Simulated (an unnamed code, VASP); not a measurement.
## Two plane-wave programs on CdTe

```
Cd Te
1.0
     0.00000    3.20463    3.20463
     3.20463    0.00000    3.20463
     3.20463    3.20463    0.00000
Cd Te
1 1
Direct
  0.00000 0.00000 0.00000
  0.25000 0.25000 0.25000
```

Alike in both runs: task single point; functional LDA; k mesh 8 × 8 × 8; occupations gaussian, width 0.02 eV; no spin polarisation.

|  | VASP | unnamed code |
| --- | --- | --- |
| version | VASP 6.6.1 | unnamed code |
| potentials or method | VASP PAW LDA potentials, release 64 (Cd, Te), cutoff 500 eV | scalar-relativistic, plane waves, PAW |
| valence electrons in the cell | 18 | 36 |

```csv
,VASP,unnamed code,unnamed code less VASP
gap on the k mesh at the Fermi level (eV),0.65,0.61,-0.042
least direct gap on the mesh (eV),0.65,0.61,-0.042
pressure (GPa),0.3,0.0,-0.26
```

LDA's correlation is that of Perdew and Zunger in VASP and of Perdew and Wang (1992) in the unnamed code. VASP's potentials hold 18 valence electrons a cell and the unnamed code's 36, so a difference there can come from the potentials and not from the codes.

Spin-orbit coupling is off throughout.

Cost of the runs:

- unnamed code: 2.9 s of wall time on 4 threads of an Arm Neoverse V2, started by `dft run input.yaml --threads 4 --pin off --max-ram 10240MiB --backend cpu --events-out ev --progress --plain --runs-dir out`.

Each time is that of a single run on a shared host, so it is rough. A run may also have computed things that aren't shown. The unnamed code was a development build. These times show the scale of the cost.
